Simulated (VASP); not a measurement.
# Na2Al2O (P-6m2) in VASP: single point with PBE

Aim: the single point of Na2Al2O with PBE.

Everything below comes from runs of VASP 6.6.1. Logs are shortened: lines on timing, memory, paths and dates and some standing lists are left out, and cuts for length are marked.

## Step 1: The cell of the first run

The structure is hexagonal, space group P-6m2 (No. 187). Conventional cell: a = 3.638 Å, b = 3.638 Å, c = 7.362 Å, α = 90.00°, β = 90.00°, γ = 120.00°. Na (site symmetry 3m) has 6 Al at 2.59 Å and 3 O at 3.02 Å and 1 Na at 3.03 Å within 3.4 Å. Al (site symmetry -6m2) has 3 Al at 2.10 Å and 6 Na at 2.59 Å within 2.8 Å. Al (site symmetry -6m2) has 3 Al at 2.10 Å and 6 Na at 2.59 Å within 2.8 Å. O (site symmetry -6m2) has 6 Na at 3.02 Å and 6 O at 3.64 Å and 2 Al at 3.68 Å within 4.0 Å.

The cell was generated, and may not be a known phase.

## Step 2: Single point, PBE

Contents of INCAR:

```
SYSTEM = Na2Al2O
  PREC = Accurate
  ENCUT = 600
  EDIFF = 1E-6
  ISMEAR = 0
  SIGMA = 0.1
  LREAL = .FALSE.
  LASPH = .TRUE.
  NELM = 120
  ALGO = Normal
  ISIF = 2
  LWAVE = .FALSE.
  LCHARG = .TRUE.
  GGA = PE
  LELF = .TRUE.
  LVHAR = .TRUE.
  NBANDS = 21
  GGA_COMPAT = .FALSE.
```

Contents of KPOINTS:

```
Automatic mesh
0
G
  6 6 4
  0 0 0
```

Contents of POSCAR:

```
Na2Al2O
1.0
    3.6380474800      0.0000000000      0.0000000000
   -1.8190237400      3.1506415300      0.0000000000
    0.0000000000      0.0000000000      7.3622411500
Na Al O
2 2 1
Direct
    0.3333333300      0.6666666700      0.2054603200
    0.3333333300      0.6666666700      0.7945396800
    0.6666666700      0.3333333300      0.0000000000
    0.0000000000      0.0000000000      0.0000000000
    0.0000000000      0.0000000000      0.5000000000
```

Potentials or basis: VASP PAW PBE potentials, release 64 (Na_pv, Al, O).

The run is started by

```sh
$ cat potpaw_PBE.64/Na_pv/POTCAR potpaw_PBE.64/Al/POTCAR potpaw_PBE.64/O/POTCAR > POTCAR
$ mpirun -np 1 vasp_std > vasp.out
```

OUTCAR:

```text
SYSTEM = Na2Al2O
   PREC = Accurate
   ENCUT = 600
   EDIFF = 1E-6
   ISMEAR = 0
   LREAL = .FALSE.
   LASPH = .TRUE.
   NELM = 120
   ISIF = 2
   GGA = PE

 ion  position               nearest neighbor table
   1  0.333  0.667  0.205-   3 2.59   4 2.59   3 2.59   4 2.59   4 2.59   3 2.59
   2  0.333  0.667  0.795-   3 2.59   4 2.59   3 2.59   4 2.59   4 2.59   3 2.59
   3  0.667  0.333  0.000-   4 2.10   4 2.10   4 2.10   2 2.59   1 2.59   2 2.59   1 2.59   1 2.59
                             2 2.59
   4  0.000  0.000  0.000-   3 2.10   3 2.10   3 2.10   1 2.59   2 2.59   1 2.59   2 2.59   1 2.59
                             2 2.59
   5  0.000  0.000  0.500-

  LATTYP: Found a hexagonal cell.
 ALAT       =     3.6380474800
 C/A-ratio  =     2.0236792374

  Lattice vectors:

 A1 = (   3.6380474800,   0.0000000000,   0.0000000000)
 A2 = (  -1.8190237400,   3.1506415300,   0.0000000000)
 A3 = (   0.0000000000,   0.0000000000,   7.3622411500)

Analysis of symmetry for initial positions (statically):
=====================================================================
 Subroutine PRICEL returns:
 Original cell was already a primitive cell.

 Routine SETGRP: Setting up the symmetry group for a
 hexagonal supercell.

 Subroutine GETGRP returns: Found 12 space group operations
 (whereof 12 operations were pure point group operations)
 out of a pool of 24 trial point group operations.

The static configuration has the point symmetry D_3h.

Analysis of symmetry for dynamics (positions and initial velocities):
=====================================================================
 Subroutine PRICEL returns:
 Original cell was already a primitive cell.

 Routine SETGRP: Setting up the symmetry group for a
 hexagonal supercell.

 Subroutine GETGRP returns: Found 12 space group operations
 (whereof 12 operations were pure point group operations)
 out of a pool of 24 trial point group operations.

The dynamic configuration has the point symmetry D_3h.

 Subroutine INISYM returns: Found 12 space group operations
 (whereof 12 operations are pure point group operations),
 and found     1 'primitive' translations

----------------------------------------------------------------------------------------

                                     Primitive cell

  volume of cell :      84.3874

  direct lattice vectors                    reciprocal lattice vectors
     3.638047480  0.000000000  0.000000000     0.274872718  0.158697838  0.000000000
    -1.819023740  3.150641530  0.000000000     0.000000000  0.317395677  0.000000000
     0.000000000  0.000000000  7.362241150     0.000000000  0.000000000  0.135828205

  length of vectors
     3.638047480  3.638047473  7.362241150     0.317395676  0.317395677  0.135828205

  position of ions in fractional coordinates (direct lattice)
     0.333333330  0.666666670  0.205460320
     0.333333330  0.666666670  0.794539680
     0.666666670  0.333333330  0.000000000
     0.000000000  0.000000000  0.000000000
     0.000000000  0.000000000  0.500000000

  ion indices of the primitive-cell ions
   primitive index   ion index
                 1           1
                 2           2
                 3           3
                 4           4
                 5           5

----------------------------------------------------------------------------------------

 KPOINTS: Automatic mesh

Automatic generation of k-mesh.
 Grid dimensions read from file:
 generate k-points for:    6    6    4

 Generating k-lattice:

  Cartesian coordinates                     Fractional coordinates (reciprocal lattice)
     0.045812120  0.026449640  0.000000000     0.166666667  0.000000000  0.000000000
     0.000000000  0.052899279  0.000000000     0.000000000  0.166666667  0.000000000
     0.000000000  0.000000000  0.033957051     0.000000000  0.000000000  0.250000000

  Length of vectors
     0.052899279  0.052899279  0.033957051

  Shift w.r.t. Gamma in fractional coordinates (k-lattice)
     0.000000000  0.000000000  0.000000000

 Subroutine IBZKPT returns following result:
 ===========================================

 Found     21 irreducible k-points:

 Following reciprocal coordinates:
            Coordinates               Weight
  0.000000  0.000000  0.000000      1.000000
  0.166667  0.000000  0.000000      6.000000
  0.333333 -0.000000  0.000000      6.000000
  0.500000  0.000000  0.000000      3.000000
  0.166667  0.166667  0.000000      6.000000
  0.333333  0.166667  0.000000     12.000000
[... 13 lines left out ...]
  0.333333  0.166667  0.500000     12.000000
  0.333333  0.333333  0.500000      2.000000
   k-points           NKPTS =     21   k-points in BZ     NKDIM =     21   number of bands    NBANDS=     21
   number of dos      NEDOS =    301   number of ions     NIONS =      5
   total plane-waves  NPLWV =  54000
   dimension x,y,z NGX =    30 NGY =   30 NGZ =   60
   dimension x,y,z NGXF=    60 NGYF=   60 NGZF=  120
   ions per type =               2   2   1
   NGX,Y,Z   is equivalent  to a cutoff of  13.71, 13.71, 13.55 a.u.
   NGXF,Y,Z  is equivalent  to a cutoff of  27.42, 27.42, 27.10 a.u.
 SYSTEM =  Na2Al2O
   PREC   = accura    normal or accurate (medium, high low for compatibility)
   ISTART =      0    job   : 0-new  1-cont  2-samecut
   ICHARG =      2    charge: 1-file 2-atom 10-const
   ISPIN  =      1    spin polarized calculation?
   LNONCOLLINEAR =      F non collinear calculations
   LSORBIT =      F    spin-orbit coupling
   LASPH  =      T    aspherical Exc in radial PAW
   ENCUT  =  600.0 eV  44.10 Ry    6.64 a.u.   7.27  7.27 14.70*2*pi/ulx,y,z
   NELM   =    120;   NELMIN=  2; NELMDL= -5     # of ELM steps
   EDIFF  = 0.1E-05   stopping-criterion for ELM
   LREAL  =      F    real-space projection
   EDIFFG = 0.1E-04   stopping-criterion for IOM
   NSW    =      0    number of steps for IOM
   IBRION =     -1    ionic relax: 0-MD 1-quasi-New 2-CG
   NFREE  =      0    steps in history (QN), initial steepest desc. (CG)
   ISIF   =      2    stress and relaxation
   ISYM   =      2    0-nonsym 1-usesym 2-fastsym
   POTIM  = 0.5000    time-step for ionic-motion
   TEBEG  =    0.0;   TEEND  =   0.0 temperature during run
   PSTRESS=    0.0 pullay stress
   NELECT =      26.0000    total number of electrons
   NUPDOWN=      -1.0000    fix difference up-down
   EMIN   =  10.00;   EMAX   =-10.00  energy-range for DOS
   EFERMI =   0.00;   METHOD = LEGACY
   ISMEAR =     0;   SIGMA  =   0.10  broadening in eV -4-tet -1-fermi 0-gaus
   EFERMI_NEDOS =   21; number of points for ismear=-14 and -15
   IALGO  =     38    algorithm
   IMIX   =      4    mixing-type and parameters
     AMIX     =   0.40;   BMIX     =  1.00
     AMIX_MAG =   1.60;   BMIX_MAG =  1.00
  volume/ion in A,a.u.               =      16.88       113.89
  Fermi-wavevector in a.u.,A,eV,Ry     =   1.105707  2.089484 16.634326  1.222588
  Thomas-Fermi vector in A             =   2.242198
   LORBIT       =      0    0 simple, 1 ext, 2 COOP (PROOUT), +10 PAW based schemes
   GGA     = PE    functional components
   LHFCALC =     F    Hartree Fock is set to
   AEXX    =    0.0000 exact exchange contribution
   IVDW    =     0    specifies the selected vdW correction
   LEPSILON=     F    determine dielectric tensor
   LRPA    =     F    only Hartree local field effects (RPA)
 non-spin polarized calculation
 Gauss-broadening in eV      SIGMA  =   0.10
  energy-cutoff  :      600.00
  volume of cell :       84.39
 maximum number of plane-waves:      2855
 NGX is ok and might be reduce to    30

 number of electron      25.9999982 magnetization

 Free energy of the ion-electron system (eV)
  ---------------------------------------------------
  ext. energy  EPLUGINS =         0.00000000
  ---------------------------------------------------
  free energy    TOTEN  =        -7.44317816 eV

  energy without entropy =       -7.40639084  energy(sigma->0) =       -7.42478450

 E-fermi :   2.4229     XC(G=0):  -8.7482

 val. band max:        2.4177459442   @ k =   0.3333  -0.0000   0.0000
 cond. band min:       2.4411331835   @ k =   0.3333  -0.0000   0.2500
 fundamental gap:      0.0233872392
 Fermi energy:         2.4229232127

 k-point     1 :       0.0000    0.0000    0.0000
  band No.  band energies     occupation
      1     -20.9075      2.00000
      2     -20.8668      2.00000
      3     -20.8668      2.00000
      4     -20.8520      2.00000
      5     -20.8520      2.00000
      6     -20.7808      2.00000
[... 13 lines left out ...]
     20      10.8287      0.00000
     21      10.8287      0.00000

 k-point     2 :       0.1667    0.0000    0.0000
  band No.  band energies     occupation
      1     -20.9054      2.00000
      2     -20.8797      2.00000
      3     -20.8702      2.00000
      4     -20.8649      2.00000
      5     -20.8551      2.00000
      6     -20.7792      2.00000
[... 13 lines left out ...]
     20      10.7405      0.00000
     21      11.3645      0.00000

 k-point     3 :       0.3333   -0.0000    0.0000
  band No.  band energies     occupation
      1     -20.9164      2.00000
      2     -20.8906      2.00000
      3     -20.8902      2.00000
      4     -20.8768      2.00000
      5     -20.8613      2.00000
      6     -20.7762      2.00000
[... 13 lines left out ...]
     20      11.2147      0.00000
     21      11.8107      0.00000
[... 385 lines left out ...]
 k-point    20 :       0.3333    0.1667    0.5000
  band No.  band energies     occupation
      1     -20.9209      2.00000
      2     -20.8971      2.00000
      3     -20.8891      2.00000
      4     -20.8853      2.00000
      5     -20.8712      2.00000
      6     -20.7762      2.00000
[... 13 lines left out ...]
     20      11.1430      0.00000
     21      11.8270      0.00000

 k-point    21 :       0.3333    0.3333    0.5000
  band No.  band energies     occupation
      1     -20.9089      2.00000
      2     -20.9088      2.00000
      3     -20.8883      2.00000
      4     -20.8880      2.00000
      5     -20.8845      2.00000
      6     -20.7754      2.00000
[... 13 lines left out ...]
     20      11.9484      0.00000
     21      12.2946      0.00000

------------------------ aborting loop because EDIFF is reached ----------------------------------------

  FORCE on cell =-STRESS in cart. coord.  units (eV):
  Direction    XX          YY          ZZ          XY          YZ          ZX
  --------------------------------------------------------------------------------------
  -------------------------------------------------------------------------------------
  Total       27.8052225     27.8052223      7.0065195      0.0000000      0.0000000      0.0000000
  in kB      527.9096025    527.9095999    133.0256912      0.0000000      0.0000000      0.0000000
  external PRESSURE =     396.2816312 kB  Pullay stress =       0.0000000 kB

 VOLUME and BASIS-vectors are now :
 -----------------------------------------------------------------------------
  energy-cutoff  :      600.00
  volume of cell :       84.39
      direct lattice vectors                 reciprocal lattice vectors
     3.638047480  0.000000000  0.000000000     0.274872718  0.158697838  0.000000000
    -1.819023740  3.150641530  0.000000000     0.000000000  0.317395677  0.000000000
     0.000000000  0.000000000  7.362241150     0.000000000  0.000000000  0.135828205

 POSITION                                       TOTAL-FORCE (eV/Angst)
 -----------------------------------------------------------------------------------
     -0.00000      2.10043      1.51265         0.000000     -0.000000      5.182447
     -0.00000      2.10043      5.84959        -0.000000     -0.000000     -5.182447
      1.81902      1.05021      0.00000         0.000000      0.000000      0.000000
      0.00000      0.00000      0.00000         0.000000      0.000000      0.000000
      0.00000      0.00000      3.68112         0.000000      0.000000      0.000000
 -----------------------------------------------------------------------------------
    total drift:                                0.000010     -0.000006     -0.000000

  FREE ENERGIE OF THE ION-ELECTRON SYSTEM (eV)
  ---------------------------------------------------
  free  energy   TOTEN  =        -7.4431781625 eV

  energy  without entropy=       -7.4063908399  energy(sigma->0) =       -7.42478450
```

Wall time 63 s (1 thread of Intel Xeon 8481C, shared host); peak memory 0.23 GiB.

Results:

* Free energy: -7.4432 eV
* Pressure: 39.6 GPa
* Largest force: 5.182 eV/Å
* Band gap on the k mesh: zero (bands 13 and 14 overlap by 1.64 eV)

Forces on the atoms (eV/Å):
```
Na   0.000  0.000  5.182
Na   0.000  0.000 -5.182
Al   0.000  0.000  0.000
Al   0.000  0.000  0.000
O    0.000  0.000  0.000
```

Stress tensor (GPa, compression positive):
```
52.79  0.00  0.00
 0.00 52.79  0.00
 0.00  0.00 13.30
```

Caveat: the stress differs along the axes, from 13 to 53 GPa; forces of over 1 eV/Å act on the atoms, so gaps and moduli don't describe the material at rest.

The gap in the log of VASP goes by the Fermi energy; the results here count the filled bands.